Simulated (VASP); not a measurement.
# Al (I4/mmm) in VASP: relaxation of cell and atoms with PBE

Aim: the relaxation of cell and atoms of Al with PBE.

Everything below comes from runs of VASP 6.6.1. Logs are shortened: lines on timing, memory, paths and dates and some standing lists are left out, and cuts for length are marked.

## (1) The cell of the first run

It takes space group I4/mmm (No. 139, tetragonal). The conventional cell has a = 2.916 Å, b = 2.916 Å, c = 8.890 Å, α = 90.00°, β = 90.00°, γ = 90.00°. Al (site symmetry 4mm) has 9 Al at 2.62 to 2.92 Å within 3.5 Å.

The cell was generated, and may not be a known phase.

## (2) Relaxation of cell and atoms, PBE

The input, INCAR:

```
PREC = Accurate
ENCUT = 500
EDIFF = 1E-7
ISMEAR = 0
SIGMA = 0.1
LREAL = False
LASPH = True
NELM = 120
ALGO = Normal
ISIF = 3
LWAVE = False
LCHARG = False
GGA = PE
IBRION = 2
NSW = 100
EDIFFG = -0.01
GGA_COMPAT = False
NELMIN = 4
```

The input, KPOINTS:

```
regular mesh
0
Gamma
  26 26 26
```

The input, POSCAR:

```
Al
1.0
   -1.4580834592      1.4580834592      4.4451641473
    1.4580834592     -1.4580834592      4.4451641473
    1.4580834592      1.4580834592     -4.4451641473
Al
2
Direct
    0.3525816241      0.3525816241      0.0000000000
    0.6474183759      0.6474183759      0.0000000000
```

Potentials or basis: VASP PAW PBE potentials, release 64 (Al).

The run is started by

```bash
> cat potpaw_PBE.64/Al/POTCAR > POTCAR
> mpirun -np 1 vasp_std > vasp.out
```

OUTCAR:

```text
PREC = Accurate
   ENCUT = 500
   EDIFF = 1E-7
   ISMEAR = 0
   LREAL = False
   LASPH = True
   NELM = 120
   ISIF = 3
   GGA = PE
   IBRION = 2
   NSW = 100
   EDIFFG = -0.01
   NELMIN = 4

 ion  position               nearest neighbor table
   1  0.353  0.353  0.000-   2 2.62   2 2.75   2 2.75   2 2.75   2 2.75
   2  0.647  0.647  0.000-   1 2.62   1 2.75   1 2.75   1 2.75   1 2.75

  LATTYP: Found a body centered tetragonal cell.
 ALAT       =     2.9161669184
 C/A-ratio  =     3.0486349182

  Lattice vectors:

 A1 = (  -1.4580834592,   1.4580834592,   4.4451641473)
 A2 = (   1.4580834592,  -1.4580834592,   4.4451641473)
 A3 = (   1.4580834592,   1.4580834592,  -4.4451641473)

Analysis of symmetry for initial positions (statically):
=====================================================================
 Subroutine PRICEL returns:
 Original cell was already a primitive cell.

 Routine SETGRP: Setting up the symmetry group for a
 body centered tetragonal supercell.

 Subroutine GETGRP returns: Found 16 space group operations
 (whereof 16 operations were pure point group operations)
 out of a pool of 16 trial point group operations.

The static configuration has the point symmetry D_4h.

Analysis of symmetry for dynamics (positions and initial velocities):
=====================================================================
 Subroutine PRICEL returns:
 Original cell was already a primitive cell.

 Routine SETGRP: Setting up the symmetry group for a
 body centered tetragonal supercell.

 Subroutine GETGRP returns: Found 16 space group operations
 (whereof 16 operations were pure point group operations)
 out of a pool of 16 trial point group operations.

The dynamic configuration has the point symmetry D_4h.

 Subroutine INISYM returns: Found 16 space group operations
 (whereof 16 operations are pure point group operations),
 and found     1 'primitive' translations

----------------------------------------------------------------------------------------

                                     Primitive cell

  volume of cell :      37.8018

  direct lattice vectors                    reciprocal lattice vectors
    -1.458083459  1.458083459  4.445164147     0.000000000  0.342915899  0.112481785
     1.458083459 -1.458083459  4.445164147     0.342915899  0.000000000  0.112481785
     1.458083459  1.458083459 -4.445164147     0.342915899  0.342915899  0.000000000

  length of vectors
     4.900152961  4.900152961  4.900152961     0.360892596  0.360892596  0.484956315

  position of ions in fractional coordinates (direct lattice)
     0.352581624  0.352581624  0.000000000
     0.647418376  0.647418376  0.000000000

  ion indices of the primitive-cell ions
   primitive index   ion index
                 1           1
                 2           2

----------------------------------------------------------------------------------------

 KPOINTS: regular mesh

Automatic generation of k-mesh.
 Grid dimensions read from file:
 generate k-points for:   26   26   26

 Generating k-lattice:

  Cartesian coordinates                     Fractional coordinates (reciprocal lattice)
     0.000000000  0.013189073  0.004326223     0.038461538  0.000000000  0.000000000
     0.013189073  0.000000000  0.004326223     0.000000000  0.038461538  0.000000000
     0.013189073  0.013189073  0.000000000     0.000000000  0.000000000  0.038461538

  Length of vectors
     0.013880484  0.013880484  0.018652166

  Shift w.r.t. Gamma in fractional coordinates (k-lattice)
     0.000000000  0.000000000  0.000000000

 Subroutine IBZKPT returns following result:
 ===========================================

 Found   1330 irreducible k-points:

 Following reciprocal coordinates:
            Coordinates               Weight
  0.000000  0.000000  0.000000      1.000000
  0.038462  0.000000 -0.000000      8.000000
  0.076923  0.000000 -0.000000      8.000000
  0.115385  0.000000  0.000000      8.000000
  0.153846  0.000000  0.000000      8.000000
  0.192308  0.000000 -0.000000      8.000000
[... 16 lines left out ...]
  0.346154  0.038462  0.000000     16.000000
  0.384615  0.038462 -0.000000     16.000000
 [... further k-points ...]
   k-points           NKPTS =   1330   k-points in BZ     NKDIM =   1330   number of bands    NBANDS=      7
   number of dos      NEDOS =    301   number of ions     NIONS =      2
   total plane-waves  NPLWV =  46656
   dimension x,y,z NGX =    36 NGY =   36 NGZ =   36
   dimension x,y,z NGXF=    72 NGYF=   72 NGZF=   72
   ions per type =               2
   NGX,Y,Z   is equivalent  to a cutoff of  12.21, 12.21, 12.21 a.u.
   NGXF,Y,Z  is equivalent  to a cutoff of  24.43, 24.43, 24.43 a.u.
 SYSTEM =  unknown system
   PREC   = accura    normal or accurate (medium, high low for compatibility)
   ISTART =      0    job   : 0-new  1-cont  2-samecut
   ICHARG =      2    charge: 1-file 2-atom 10-const
   ISPIN  =      1    spin polarized calculation?
   LNONCOLLINEAR =      F non collinear calculations
   LSORBIT =      F    spin-orbit coupling
   LASPH  =      T    aspherical Exc in radial PAW
   ENCUT  =  500.0 eV  36.75 Ry    6.06 a.u.   8.93  8.93  8.93*2*pi/ulx,y,z
   NELM   =    120;   NELMIN=  4; NELMDL= -5     # of ELM steps
   EDIFF  = 0.1E-06   stopping-criterion for ELM
   LREAL  =      F    real-space projection
   EDIFFG = -.1E-01   stopping-criterion for IOM
   NSW    =    100    number of steps for IOM
   IBRION =      2    ionic relax: 0-MD 1-quasi-New 2-CG
   NFREE  =      1    steps in history (QN), initial steepest desc. (CG)
   ISIF   =      3    stress and relaxation
   ISYM   =      2    0-nonsym 1-usesym 2-fastsym
   POTIM  = 0.5000    time-step for ionic-motion
   TEBEG  =    0.0;   TEEND  =   0.0 temperature during run
   PSTRESS=    0.0 pullay stress
   NELECT =       6.0000    total number of electrons
   NUPDOWN=      -1.0000    fix difference up-down
   EMIN   =  10.00;   EMAX   =-10.00  energy-range for DOS
   EFERMI =   0.00;   METHOD = LEGACY
   ISMEAR =     0;   SIGMA  =   0.10  broadening in eV -4-tet -1-fermi 0-gaus
   EFERMI_NEDOS =   21; number of points for ismear=-14 and -15
   IALGO  =     38    algorithm
   IMIX   =      4    mixing-type and parameters
     AMIX     =   0.40;   BMIX     =  1.00
     AMIX_MAG =   1.60;   BMIX_MAG =  1.00
  volume/ion in A,a.u.               =      18.90       127.55
  Fermi-wavevector in a.u.,A,eV,Ry     =   0.886382  1.675020 10.689737  0.785674
  Thomas-Fermi vector in A             =   2.007541
   LORBIT       =      0    0 simple, 1 ext, 2 COOP (PROOUT), +10 PAW based schemes
   GGA     = PE    functional components
   LHFCALC =     F    Hartree Fock is set to
   AEXX    =    0.0000 exact exchange contribution
   IVDW    =     0    specifies the selected vdW correction
   LEPSILON=     F    determine dielectric tensor
   LRPA    =     F    only Hartree local field effects (RPA)
 conjugate gradient relaxation of ions
 non-spin polarized calculation
 Gauss-broadening in eV      SIGMA  =   0.10
  energy-cutoff  :      500.00
  volume of cell :       37.80
 maximum number of plane-waves:       980
   NGX = 17   NGY = 17   NGZ = 17

--------------------------------------- Ionic step        1  -------------------------------------------

 number of electron       6.0000000 magnetization

 Free energy of the ion-electron system (eV)
  ---------------------------------------------------
  ext. energy  EPLUGINS =         0.00000000
  ---------------------------------------------------
  free energy    TOTEN  =        -7.16527336 eV

  energy without entropy =       -7.16090908  energy(sigma->0) =       -7.16309122

------------------------ aborting loop because EDIFF is reached ----------------------------------------

  FORCE on cell =-STRESS in cart. coord.  units (eV):
  Direction    XX          YY          ZZ          XY          YZ          ZX
  --------------------------------------------------------------------------------------
  -------------------------------------------------------------------------------------
  Total       -0.1305018     -0.1305018      0.4943151      0.0000000     -0.0000000      0.0000000
  in kB       -5.5311363     -5.5311363     20.9508621      0.0000000     -0.0000000      0.0000000
  external PRESSURE =       3.2961965 kB  Pullay stress =       0.0000000 kB
[... 89 lines left out ...]
  FREE ENERGIE OF THE ION-ELECTRON SYSTEM (eV)
  ---------------------------------------------------
  free  energy   TOTEN  =        -7.1800881205 eV

  energy  without entropy=       -7.1759698230  energy(sigma->0) =       -7.17802897

[... ionic steps 4 to 8 ...]

--------------------------------------- Ionic step        9  -------------------------------------------

 number of electron       6.0000000 magnetization

------------------------ aborting loop because EDIFF is reached ----------------------------------------

  FORCE on cell =-STRESS in cart. coord.  units (eV):
  Direction    XX          YY          ZZ          XY          YZ          ZX
  --------------------------------------------------------------------------------------
  -------------------------------------------------------------------------------------
  Total        0.0085724      0.0085724      0.0002632      0.0000000      0.0000000      0.0000000
  in kB        0.3680388      0.3680388      0.0113018      0.0000000      0.0000000      0.0000000
  external PRESSURE =       0.2491264 kB  Pullay stress =       0.0000000 kB
[... 57 lines left out ...]
  energy  without entropy=       -7.1851060754  energy(sigma->0) =       -7.18720577

--------------------------------------- Ionic step       11  -------------------------------------------

 number of electron       6.0000000 magnetization

 Free energy of the ion-electron system (eV)
  ---------------------------------------------------
  ext. energy  EPLUGINS =         0.00000000
  ---------------------------------------------------
  free energy    TOTEN  =        -7.18931370 eV

  energy without entropy =       -7.18511545  energy(sigma->0) =       -7.18721457

 E-fermi :   6.6538     XC(G=0):  -9.6783

 val. band max:        6.6530433434   @ k =  -0.3846   0.1923   0.0000
 cond. band min:       6.6574699238   @ k =  -0.3462   0.1538   0.0385
 fundamental gap:      0.0044265805
 Fermi energy:         6.6538108889

 k-point     1 :       0.0000    0.0000    0.0000
  band No.  band energies     occupation
      1      -3.7973      2.00000
      2       3.0192      2.00000
      3       3.1682      2.00000
      4      13.6305      0.00000
      5      14.0237      0.00000
      6      14.0237      0.00000
      7      15.6506      0.00000
[... 221 lines left out ...]
 k-point    24 :       0.3846    0.0385   -0.0000
  band No.  band energies     occupation
      1      -0.8235      2.00000
      2       3.1443      2.00000
      3       3.6375      2.00000
      4       6.8015      0.03675
      5       8.8306      0.00000
      6      13.7202      0.00000
      7      15.3263      0.00000

 [... further k-points ...]

------------------------ aborting loop because EDIFF is reached ----------------------------------------

  FORCE on cell =-STRESS in cart. coord.  units (eV):
  Direction    XX          YY          ZZ          XY          YZ          ZX
  --------------------------------------------------------------------------------------
  -------------------------------------------------------------------------------------
  Total        0.0014338      0.0014338     -0.0055197      0.0000000      0.0000000      0.0000000
  in kB        0.0615360      0.0615360     -0.2368872      0.0000000      0.0000000      0.0000000
  external PRESSURE =      -0.0379384 kB  Pullay stress =       0.0000000 kB
[... 17 lines left out ...]
  FREE ENERGIE OF THE ION-ELECTRON SYSTEM (eV)
  ---------------------------------------------------
  free  energy   TOTEN  =        -7.1893136983 eV

  energy  without entropy=       -7.1851154487  energy(sigma->0) =       -7.18721457

 reached required accuracy - stopping structural energy minimisation
```

Run time: 16 min. Hardware: 1 thread of Intel Xeon 6975P-C (Granite Rapids), shared host; peak memory 0.45 GiB.

Results:

| Item | Value |
| --- | --- |
| Free energy | -7.1893 eV |
| Relaxed volume | 18.67 Å³/atom |
| Relaxed cell | a = 5.084 Å, b = 5.084 Å, c = 5.084 Å, α = 147.72°, β = 147.72°, γ = 46.29° |
| Space group after relaxing (to 0.1 Å) | I4/mmm (No. 139) |
| Energy gained by relaxing | 12.0 meV/atom |
| Ionic steps | 11 |
| Pressure after relaxing | 0.0 GPa |
| Largest force after relaxing | 0.007 eV/Å |
| Band gap on the k mesh | zero (bands 3 and 4 overlap by 5.37 eV) |

Forces in eV/Å, atoms in the order of the input:
```
Al   0.000  0.000  0.007
Al   0.000  0.000 -0.007
```

The path:
```tsv
step	energy change (eV)	largest force (eV/Å)	pressure (GPa)	volume (Å³)
1	0.0000	0.1145	0.33	37.80
2	-0.0069	0.1109	-0.27	38.01
3	-0.0148	0.0696	-1.77	38.61
4	-0.0185	0.0592	-1.47	38.34
5	-0.0223	0.0365	-0.83	37.82
6	-0.0225	0.0300	-0.64	37.68
7	-0.0235	0.0237	-0.38	37.53
8	-0.0240	0.0129	-0.01	37.33
9	-0.0240	0.0118	0.02	37.32
10	-0.0240	0.0122	0.01	37.33
11	-0.0240	0.0070	0.00	37.33
```

Final structure:
```
Al
1.0
    -1.41302    1.41302    4.67444
     1.41302   -1.41302    4.67444
     1.41302    1.41302   -4.67444
Al
2
Direct
  0.35669 0.35669 0.00000
  0.64331 0.64331 0.00000
```
